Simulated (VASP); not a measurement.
# Cs (P6/mmm) in VASP: further runs

The runs below take Cs through single point, relaxation of cell and atoms, with BLYP.

All numbers are computed with VASP 6.6.1; they aren't measurements. Logs are shortened: lines on timing, memory, paths and dates and some standing lists are left out, and cuts for length are marked.

**1. The cell of the first run**

Symmetry: P6/mmm, No. 191, hexagonal system. Conventional cell: a = 9.328 Å, b = 9.328 Å, c = 5.622 Å, α = 90.00°, β = 90.00°, γ = 120.00°.

This isn't the form of Cs at room conditions, which is bcc.

**2. Single point, BLYP (141.21 Å³/atom)**

INCAR reads:

```
SYSTEM = Cs
  AGGAC = 1.0
  AGGAX = 1.0
  ALDAC = 0.0
  ALDAX = 1.0
  ALGO = Normal
  EDIFF = 1E-7
  ENCUT = 520
  GGA = B5
  ISIF = 2
  ISMEAR = -1
  LASPH = .TRUE.
  LCHARG = .TRUE.
  LELF = .TRUE.
  LREAL = .FALSE.
  LVHAR = .TRUE.
  LWAVE = .FALSE.
  NBANDS = 20
  NELM = 60
  PREC = Accurate
  SIGMA = 0.1
```

KPOINTS reads:

```
k-points
0
G
  5 5 7
  0 0 0
```

POSCAR reads:

```
Cs
1.0
    9.3276955540      0.0000000000      0.0000000000
   -4.6638477770      8.0780213085      0.0000000000
    0.0000000000      0.0000000000      5.6221391111
Cs
3
Direct
    1.0000000000      1.0000000000      0.0000000000
    0.3333333333      0.6666666667      0.5000000000
    0.6666666667      0.3333333333      0.5000000000
```

Potentials or basis: VASP PAW PBE potentials, release 64 (Cs_sv).

The run is started by

```console
$ cat potpaw_PBE.64/Cs_sv/POTCAR > POTCAR
$ mpirun -np 1 vasp_std > vasp.out
```

OUTCAR:

```text
SYSTEM = Cs
   EDIFF = 1E-7
   ENCUT = 520
   GGA = B5
   ISIF = 2
   ISMEAR = -1
   LASPH = .TRUE.
   LREAL = .FALSE.
   NELM = 60
   PREC = Accurate

 ion  position               nearest neighbor table
   1  0.000  0.000  0.000-
   2  0.333  0.667  0.500-
   3  0.667  0.333  0.500-

  LATTYP: Found a hexagonal cell.
 ALAT       =     9.3276955540
 C/A-ratio  =     0.6027361290

  Lattice vectors:

 A1 = (   9.3276955540,   0.0000000000,   0.0000000000)
 A2 = (  -4.6638477770,   8.0780213085,   0.0000000000)
 A3 = (   0.0000000000,   0.0000000000,   5.6221391111)

Analysis of symmetry for initial positions (statically):
=====================================================================
 Subroutine PRICEL returns:
 Original cell was already a primitive cell.

 Routine SETGRP: Setting up the symmetry group for a
 hexagonal supercell.

 Subroutine GETGRP returns: Found 24 space group operations
 (whereof 24 operations were pure point group operations)
 out of a pool of 24 trial point group operations.

The static configuration has the point symmetry D_6h.

Analysis of symmetry for dynamics (positions and initial velocities):
=====================================================================
 Subroutine PRICEL returns:
 Original cell was already a primitive cell.

 Routine SETGRP: Setting up the symmetry group for a
 hexagonal supercell.

 Subroutine GETGRP returns: Found 24 space group operations
 (whereof 24 operations were pure point group operations)
 out of a pool of 24 trial point group operations.

The dynamic configuration has the point symmetry D_6h.

 Subroutine INISYM returns: Found 24 space group operations
 (whereof 24 operations are pure point group operations),
 and found     1 'primitive' translations

----------------------------------------------------------------------------------------

                                     Primitive cell

  volume of cell :     423.6244

  direct lattice vectors                    reciprocal lattice vectors
     9.327695554  0.000000000  0.000000000     0.107207616  0.061896346  0.000000000
    -4.663847777  8.078021309  0.000000000     0.000000000  0.123792692  0.000000000
     0.000000000  0.000000000  5.622139111     0.000000000  0.000000000  0.177868242
[... 74 lines left out ...]
   ICHARG =      2    charge: 1-file 2-atom 10-const
   ISPIN  =      1    spin polarized calculation?
   LNONCOLLINEAR =      F non collinear calculations
   LSORBIT =      F    spin-orbit coupling
   LASPH  =      T    aspherical Exc in radial PAW
   ENCUT  =  520.0 eV  38.22 Ry    6.18 a.u.  17.34 17.34 10.45*2*pi/ulx,y,z
   NELM   =     60;   NELMIN=  2; NELMDL= -5     # of ELM steps
   EDIFF  = 0.1E-06   stopping-criterion for ELM
   LREAL  =      F    real-space projection
   EDIFFG = 0.1E-05   stopping-criterion for IOM
   NSW    =      0    number of steps for IOM
   IBRION =     -1    ionic relax: 0-MD 1-quasi-New 2-CG
   NFREE  =      0    steps in history (QN), initial steepest desc. (CG)
   ISIF   =      2    stress and relaxation
   ISYM   =      2    0-nonsym 1-usesym 2-fastsym
   POTIM  = 0.5000    time-step for ionic-motion
   TEBEG  =    0.0;   TEEND  =   0.0 temperature during run
   PSTRESS=    0.0 pullay stress
   NELECT =      27.0000    total number of electrons
   NUPDOWN=      -1.0000    fix difference up-down
   EMIN   =  10.00;   EMAX   =-10.00  energy-range for DOS
   EFERMI =   0.00;   METHOD = LEGACY
   ISMEAR =    -1;   SIGMA  =   0.10  broadening in eV -4-tet -1-fermi 0-gaus
   EFERMI_NEDOS =   21; number of points for ismear=-14 and -15
   IALGO  =     38    algorithm
   IMIX   =      4    mixing-type and parameters
     AMIX     =   0.40;   BMIX     =  1.00
     AMIX_MAG =   1.60;   BMIX_MAG =  1.00
  volume/ion in A,a.u.               =     141.21       952.92
  Fermi-wavevector in a.u.,A,eV,Ry     =   0.653937  1.235761  5.818305  0.427633
  Thomas-Fermi vector in A             =   1.724336
   LORBIT       =      0    0 simple, 1 ext, 2 COOP (PROOUT), +10 PAW based schemes
   GGA     = B5    functional components
   LHFCALC =     F    Hartree Fock is set to
   AEXX    =    0.0000 exact exchange contribution
   IVDW    =     0    specifies the selected vdW correction
   LEPSILON=     F    determine dielectric tensor
   LRPA    =     F    only Hartree local field effects (RPA)
 non-spin polarized calculation
  energy-cutoff  :      520.00
  volume of cell :      423.62
 maximum number of plane-waves:     11475
 NGX is ok and might be reduce to    70

 number of electron      27.0000002 magnetization

 Free energy of the ion-electron system (eV)
  ---------------------------------------------------
  ext. energy  EPLUGINS =         0.00000000
  ---------------------------------------------------
  free energy    TOTEN  =        -1.59275381 eV

  energy without entropy =       -1.46934167  energy(sigma->0) =       -1.53104774

 E-fermi :   0.4100     XC(G=0):  -4.4953

 val. band max:        0.4083610191   @ k =   0.2000   0.2000   0.1429
 cond. band min:       0.4849488651   @ k =   0.4000  -0.0000   0.0000
 fundamental gap:      0.0765878459
 Fermi energy:         0.4099967032

 k-point     1 :       0.0000    0.0000    0.0000
  band No.  band energies     occupation
      1     -23.6525      2.00000
      2     -23.6494      2.00000
      3     -23.6486      2.00000
      4     -10.5169      2.00000
      5     -10.5169      2.00000
      6     -10.4968      2.00000
[... 449 lines left out ...]
     19       1.8374      0.00000
     20       2.2097      0.00000

------------------------ aborting loop because EDIFF is reached ----------------------------------------

  FORCE on cell =-STRESS in cart. coord.  units (eV):
  Direction    XX          YY          ZZ          XY          YZ          ZX
  --------------------------------------------------------------------------------------
  -------------------------------------------------------------------------------------
  Total       -0.3672901     -0.3672901     -0.3642916      0.0000000      0.0000000     -0.0000000
  in kB       -1.3891170     -1.3891170     -1.3777767      0.0000000      0.0000000     -0.0000000
  external PRESSURE =      -1.3853369 kB  Pullay stress =       0.0000000 kB

 VOLUME and BASIS-vectors are now :
 -----------------------------------------------------------------------------
  energy-cutoff  :      520.00
  volume of cell :      423.62
      direct lattice vectors                 reciprocal lattice vectors
     9.327695554  0.000000000  0.000000000     0.107207616  0.061896346  0.000000000
    -4.663847777  8.078021309  0.000000000     0.000000000  0.123792692  0.000000000
     0.000000000  0.000000000  5.622139111     0.000000000  0.000000000  0.177868242

 POSITION                                       TOTAL-FORCE (eV/Angst)
 -----------------------------------------------------------------------------------
      0.00000      0.00000      0.00000         0.000000      0.000000      0.000000
     -0.00000      5.38535      2.81107        -0.000000      0.000000     -0.000000
      4.66385      2.69267      2.81107         0.000000      0.000000      0.000000
 -----------------------------------------------------------------------------------
    total drift:                                0.000000     -0.000000     -0.000000

  FREE ENERGIE OF THE ION-ELECTRON SYSTEM (eV)
  ---------------------------------------------------
  free  energy   TOTEN  =        -1.5927538142 eV

  energy  without entropy=       -1.4693416709  energy(sigma->0) =       -1.53104774
```

stdout:

```text
POSCAR found type information on POSCAR Cs
 POSCAR found :  1 types and       3 ions
 scaLAPACK will be used
 -----------------------------------------------------------------------------
|                                                                             |
|                                                                             |
|     You enforced a specific xc type in the INCAR file but a different       |
|     I HOPE YOU KNOW WHAT YOU ARE DOING!                                     |
|                                                                             |
 -----------------------------------------------------------------------------

 LDA part: xc-table for (Slater(with rela. corr.)+VWN5), standard interpolation
 POSCAR, INCAR and KPOINTS ok, starting setup
 FFT: planning ... GRIDC
 FFT: planning ... GRID_SOFT
 FFT: planning ... GRID
 WAVECAR not read
 entering main loop
```

It took 2 min on 1 thread of Intel Xeon 6975P-C (Granite Rapids), shared host; peak memory 0.52 GiB.

What came out:

- Free energy: -1.5928 eV
- Pressure: -0.1 GPa
- Band gap on the k mesh: zero (an odd number of electrons rules out a gap without spin polarisation)

Caveat: the PAW data sets were made with another functional, which shifts forces and pressure a little; spin-orbit coupling is left out, which moves the levels of the heavy elements.

**3. Single point, BLYP**

This run uses another cell than the first one, of 126.08 Å³/atom.

INCAR reads:

```
  PREC = Accurate
  ENCUT = 520
  EDIFF = 1E-6
  ISMEAR = -1
  SIGMA = 0.1
  LREAL = F
  LASPH = T
  NELM = 80
  ALGO = Normal
  ISIF = 2
  LWAVE = F
  LCHARG = F
  GGA = B5
  ALDAX = 1.0
  AGGAX = 1.0
  AGGAC = 1.0
  ALDAC = 0.0
  NBANDS = 20
```

KPOINTS reads:

```
regular mesh
0
Gamma
  6 6 8
```

POSCAR reads:

```
Cs
1.0
    8.9819028881      0.0000000000      0.0000000000
   -4.4909514441      7.7785560754      0.0000000000
    0.0000000000      0.0000000000      5.4137173782
Cs
3
Direct
    1.0000000000      1.0000000000      0.0000000000
    0.3333333333      0.6666666667      0.5000000000
    0.6666666667      0.3333333333      0.5000000000
```

Potentials or basis: VASP PAW PBE potentials, release 64 (Cs_sv).

The run is started by

```console
$ cat potpaw_PBE.64/Cs_sv/POTCAR > POTCAR
$ mpirun -np 1 vasp_std > vasp.out
```

Run time: 2.3 min. Hardware: 1 thread of Intel Xeon 6975P-C (Granite Rapids), shared host; peak memory 0.55 GiB.

The run converged. Its results:

* Free energy: -1.6106 eV
* Pressure: 0.0 GPa
* Band gap on the k mesh: zero (an odd number of electrons rules out a gap without spin polarisation)

Levels at points of the mesh, in eV from the Fermi level:
| k point | band 10 | band 11 | band 12 | band 13 | band 14 | band 15 | band 16 | band 17 |
| --- | --- | --- | --- | --- | --- | --- | --- | --- |
| (0.00, 0.00, 0.00) | -10.80 | -10.80 | -10.78 | -1.57 | 0.64 | 0.82 | 0.91 | 0.91 |
| (0.50, 0.00, 0.00) | -10.82 | -10.81 | -10.78 | -0.79 | -0.79 | 0.01 | 0.91 | 1.44 |
| (0.00, 0.00, 0.50) | -10.82 | -10.81 | -10.81 | -0.25 | 0.10 | 0.82 | 0.82 | 0.93 |
| (0.50, 0.00, 0.50) | -10.82 | -10.82 | -10.81 | 0.12 | 0.22 | 0.75 | 0.78 | 0.83 |

Caveat: the PAW data sets were made with another functional, which shifts forces and pressure a little; spin-orbit coupling is left out, which moves the levels of the heavy elements.

**4. Relaxation of cell and atoms, BLYP**

This run uses another cell than the first one, of 110.45 Å³/atom.

INCAR reads:

```
SYSTEM = Cs
PREC = Accurate ; ENCUT = 600
EDIFF = 1E-6 ; ISMEAR = -1
SIGMA = 0.1 ; LREAL = .False.
LASPH = .True. ; NELM = 80
ALGO = Normal ; ISIF = 3
LWAVE = .False. ; LCHARG = .False.
GGA = B5 ; ALDAX = 1.0
AGGAX = 1.0 ; AGGAC = 1.0
ALDAC = 0.0 ; IBRION = 2
NSW = 80 ; EDIFFG = -0.01
```

KPOINTS reads:

```
Automatic mesh
0
Gamma
  5 5 6
  0 0 0
```

POSCAR reads:

```
Cs
1.0
    8.5460026433      0.0000000000      0.0000000000
   -4.2730013217      7.4010553899      0.0000000000
    0.0000000000      0.0000000000      5.2386996204
Cs
3
Direct
    0.0000000000      0.0000000000      0.0000000000
    0.3333333333      0.6666666667      0.5000000000
    0.6666666667      0.3333333333      0.5000000000
```

The run is started by

```console
$ cat potpaw_PBE.64/Cs_sv/POTCAR > POTCAR
$ mpirun -np 1 vasp_std > vasp.out
```

Run time: 4.7 min. Hardware: 1 thread of Intel Xeon 6975P-C (Granite Rapids), shared host; peak memory 0.55 GiB.

The run converged. Its results:

* Free energy: -1.6064 eV
* Relaxed volume: 125.77 Å³/atom
* Relaxed cell: a = 8.964 Å, b = 8.964 Å, c = 5.422 Å, α = 90.00°, β = 90.00°, γ = 120.00°
* Space group after relaxing (to 0.1 Å): P6/mmm (No. 191)
* Energy gained by relaxing: 12.3 meV/atom
* Ionic steps: 4
* Pressure after relaxing: 0.0 GPa
* Band gap on the k mesh: zero (an odd number of electrons rules out a gap without spin polarisation)

The path:
| step | energy change (eV) | largest force (eV/Å) | pressure (GPa) | volume (Å³) |
| --- | --- | --- | --- | --- |
| 1 | 0.0000 | 0.0000 | 0.27 | 331.34 |
| 2 | -0.0135 | 0.0000 | 0.20 | 340.28 |
| 3 | -0.0353 | 0.0000 | 0.04 | 368.04 |
| 4 | -0.0370 | 0.0000 | 0.01 | 377.32 |

Final structure:
```
CELL_PARAMETERS angstrom
8.96384 0.00000 0.00000
-4.48192 7.76291 0.00000
0.00000 0.00000 5.42240
ATOMIC_POSITIONS crystal
Cs 0.00000 0.00000 0.00000
Cs 0.33333 0.66667 0.50000
Cs 0.66667 0.33333 0.50000
```

Levels at points of the mesh, in eV from the Fermi level:
```tsv
k point	band 11	band 12	band 13	band 14	band 15	band 16
(0.00, 0.00, 0.00)	-10.80	-10.78	-1.57	0.64	0.83	0.91
(0.00, 0.00, 0.50)	-10.81	-10.81	-0.26	0.10	0.82	0.82
```

Caveat: the PAW data sets were made with another functional, which shifts forces and pressure a little; spin-orbit coupling is left out, which moves the levels of the heavy elements.

**5. The runs side by side**

| task | cell | k mesh | cutoff (eV) | gap on the mesh (eV) | pressure (GPa) |
| --- | --- | --- | --- | --- | --- |
| single point | a = 9.328, b = 9.328, c = 5.622 Å, angles 90.0, 90.0, 120.0°, 3 atoms | 5 × 5 × 7 | 520 | none | -0.1 |
| single point | a = 8.982, b = 8.982, c = 5.414 Å, angles 90.0, 90.0, 120.0°, 3 atoms | 6 × 6 × 8 | 520 | none | 0.0 |
| relaxation of cell and atoms | relaxed from a = 8.546, b = 8.546, c = 5.239 Å, angles 90.0, 90.0, 120.0°, 3 atoms | 5 × 5 × 6 | 600 | none | 0.0 |

Alike in all rows: level BLYP; potentials or basis VASP PAW PBE potentials, release 64 (Cs_sv); no spin polarisation; smearing fermi-dirac 0.1 eV.

Caveats: the PAW data sets were made with another functional, which shifts forces and pressure a little; spin-orbit coupling is left out, which moves the levels of the heavy elements.

Absolute energies hang on the potentials; compare differences alone.

The gap in the log of VASP goes by the Fermi energy; the results here count the filled bands.